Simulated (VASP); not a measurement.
The system is PbO.

```xyz
4
Lattice="3.9306 0.0000 0.0000 0.0000 3.9306 0.0000 0.0000 0.0000 5.1021" Properties=species:S:1:pos:R:3 pbc="T T T"
Pb    0.0000    1.9653    1.2027
Pb    1.9653    0.0000    3.8994
O     0.0000    0.0000    0.0000
O     1.9653    1.9653    0.0000
```

This cell differs from its parent crystal: epitaxial xy strain -1.2%.

Base run:

| Property | Result |
| --- | --- |
| Program | VASP 6.6.1 |
| Functional | r2SCAN |
| Potentials or basis | VASP PAW PBE potentials, release 64 (Pb_d, O) |
| Cutoff | 520 eV |
| k mesh | 6 × 6 × 6 |
| Occupations | gaussian, width 0.01 eV |
| Spin | no spin polarisation |

Its results: band gap on the k mesh 1.45 eV (least direct gap 2.66 eV); pressure 2.8 GPa; largest force 0.101 eV/Å.

Q: The run is repeated on the same cell with these changes: functional from r2SCAN to PBE; occupations from gaussian, width 0.01 eV to fermi-dirac, width 0.02 eV. What comes out?

A: Band gap on the k mesh 1.15 eV (least direct gap 2.25 eV); pressure 5.6 GPa; largest force 0.426 eV/Å.

Caveats: spin-orbit coupling is left out, which moves the levels of the heavy elements; the PAW data sets were made with another functional, which shifts forces and pressure a little (at least some runs); the cell stands under pressure (at least some runs).

A k mesh can miss the band edges.

Wall-clock times with 4 atoms in the input: PBE single point, 83 s; r2SCAN single point, 4.3 min. They ran on one MPI rank of Intel Xeon Platinum 8259CL (Skylake/Cascade Lake). Launch command: `mpirun -np 1 vasp_std > vasp.out`. Each time covers all that its run computed. The hosts were shared with other jobs, which can slow a run.
